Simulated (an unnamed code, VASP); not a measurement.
One calculation of Rb2SnHgAu4, two programs

```xyz
8
Lattice="-4.0774 4.0774 3.4201 4.0774 -4.0774 3.4201 4.0774 4.0774 -3.4201" Properties=species:S:1:pos:R:3 pbc="T T T"
Hg    0.0000    0.0000    0.0000
Au    1.3953    1.3953    1.7689
Au    1.3953   -1.3953    5.0714
Au    2.6821    2.6821   -1.6512
Au   -1.3953    1.3953    5.0714
Sn    0.0000    0.0000    3.4201
Rb    4.0774    0.0000    0.0000
Rb    0.0000    4.0774    0.0000
```

Alike in both runs: task single point; functional PBE; k mesh 6 × 6 × 6; occupations methfessel-paxton of order 1, width 0.1637 eV; no spin polarisation.

```csv
,VASP,unnamed code
version,VASP 6.6.1,unnamed code
potentials or method,"VASP PAW PBE potentials, release 64 (Hg, Au, Sn_d, Rb_sv)",PAW plane waves
plane-wave cutoff (eV),520,420
valence electrons in the cell,88,128
```

|  | VASP | unnamed code | unnamed code less VASP |
| --- | --- | --- | --- |
| gap on the k mesh at the Fermi level (eV) | none | none | - |
| pressure (GPa) | 6.0 | 5.9 | -0.13 |
| traceless stress, the component that is largest in VASP (GPa) | 2.71 | 2.64 | -0.070 |
| rms of the force components (eV/Å) | 0.676 | 0.659 | -0.0169 |

Atom by atom the forces differ by 0.020 eV/Å (rms over components). A gap of «none» marks a metal or a gap that the smearing closes. VASP's potentials hold 88 valence electrons a cell and the unnamed code's 128, so a difference there can come from the potentials and not from the codes.

Spin-orbit coupling is off throughout.

How long it took:

- unnamed code: 35 s of wall time on 1 thread of an Intel Xeon 6975P-C (Granite Rapids), started by `dft run input.yaml --threads 1 --pin off --max-ram 2560MiB --backend cpu --events-out ev --progress --plain --runs-dir out`.

Each time is that of a single run on a host shared with other jobs, which can slow it. A time includes anything else that the run computed. The unnamed code was a development build. These times show the scale of the cost.
